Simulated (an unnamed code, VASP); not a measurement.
**Two plane-wave programs on BaIr2**

File INCAR:

```
SYSTEM = BaIr2
PREC = Accurate ; ENCUT = 600
EDIFF = 1E-7 ; ISMEAR = 0
SIGMA = 0.1 ; LREAL = .FALSE.
LASPH = .TRUE. ; NELM = 100
ALGO = Fast ; ISIF = 3
LWAVE = .FALSE. ; LCHARG = .FALSE.
GGA = PE ; IBRION = 2
NSW = 100 ; EDIFFG = -0.01
```

Contents of KPOINTS:

```
regular mesh
0
G
  12 12 10
  0 0 0
```

POSCAR

```
BaIr2
1.0
    4.2638715000      0.0000000000      0.0000000000
   -2.1319357000      3.6926210000      0.0000000000
    0.0000000000      0.0000000000      4.9916506000
Ba Ir
1 2
Direct
    0.0000000000      0.0000000000      0.0000000000
    0.6666667000      0.3333333000      0.5000000000
    0.3333333000      0.6666667000      0.5000000000
```

Input for the unnamed code:

```yaml
crystal:
  lattice:
    - [4.2638715, 0.0, 0.0]
    - [-2.1319357, 3.692621, 0.0]
    - [0.0, 0.0, 4.9916506]
  atoms:
    - { symbol: Ba, position: [0.0, 0.0, 0.0] }
    - { symbol: Ir, position: [0.6666667, 0.3333333, 0.5] }
    - { symbol: Ir, position: [0.3333333, 0.6666667, 0.5] }
basis:
  ecutwfc: 420
kpoints:
  mp_grid: { grid: [12, 12, 10] }
hamiltonian:
  xc: pbe
scf:
  occupations: { method: gaussian, width: 0.1 }
output:
  forces: true
  stress: true
  eigenvalues: true
  write_density: true
  write_potential: true
  elf: true
  volumetric_format: npy
relax:
  adjacent_minimum: "off"
  f_tol: 0.01
  max_steps: 80
  cell: { stress_tol: 0.05 }
```

Alike in both runs: task relaxation of cell and atoms; functional PBE; k mesh 12 × 12 × 10; occupations gaussian, width 0.1 eV; no spin polarisation.

|  | VASP | unnamed code |
| --- | --- | --- |
| version | VASP 6.6.1 | unnamed code |
| potentials or method | VASP PAW PBE potentials, release 64 (Ba_sv, Ir) | scalar-relativistic, plane waves, PAW |
| plane-wave cutoff (eV) | 600 | 420 |
| valence electrons in the cell | 28 | 44 |

|  | VASP | unnamed code | unnamed code less VASP |
| --- | --- | --- | --- |
| gap on the k mesh at the Fermi level, each at its own relaxed structure (eV) | none | none | - |
| relaxed volume (Å³/atom) | 26.37 | 26.20 | -0.174 |
| relaxed length of the cell vector where the two differ most in proportion (Å) | 5.018 | 4.992 | -0.0267 |

A gap of «none» marks a metal or a gap that the smearing closes. VASP's potentials hold 28 valence electrons a cell and the unnamed code's 44, so a difference there can come from the potentials and not from the codes.

Neither program's run includes spin-orbit coupling.

Time and hardware:

- unnamed code: 32 s of wall time on 1 thread of an Arm Neoverse V1, started by `dft run input.yaml --threads 1 --pin off --max-ram 3072MiB --backend cpu --events-out ev --progress --plain --runs-dir out`.

Each time is that of a single run on a host shared with other jobs, which can slow it. The unnamed code's time covers its whole relaxation, of 2 steps. The unnamed code was a development build.
